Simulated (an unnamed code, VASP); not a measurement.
**V in VASP and in the unnamed code**

```
V
1.0
    -1.46365    1.46365    1.46365
     1.46365   -1.46365    1.46365
     1.46365    1.46365   -1.46365
V
1
Cartesian
  0.0000 0.0000 0.0000
```

Alike in both runs: task single point; functional LDA; k mesh 15 × 15 × 15; occupations methfessel-paxton of order 1, width 1 eV; no spin polarisation.

|  | VASP | unnamed code |
| --- | --- | --- |
| version | VASP 6.6.1 | unnamed code |
| potentials or method | VASP PAW LDA potentials, release 64 (V_sv), cutoff 520 eV | plane waves (420 eV) with PAW, scalar-relativistic |
| valence electrons in the cell | 13 | 13 |

The unnamed code gave:

```
pressure (GPa) : -0.3
```

**Question.** Which values does VASP return?

**Answer.** Pressure (GPa): 0.2.

LDA's correlation is that of Perdew and Zunger in VASP and of Perdew and Wang (1992) in the unnamed code.

Time and hardware:

|  | VASP | unnamed code |
| --- | --- | --- |
| wall time | not given | 0.83 s |
| run on | 1 core | 2 threads |
| processor | Intel Xeon 8259CL | Arm Neoverse V2 |
| launch command | `mpirun -np 1 vasp_std > vasp.out` | `dft run input.yaml --threads 2 --pin off --max-ram 5120MiB --backend cpu --events-out ev --progress --plain --runs-dir out` |

Each time is that of a single run on a shared host, so it is rough. A run may also have computed things that aren't shown. The unnamed code was a development build.
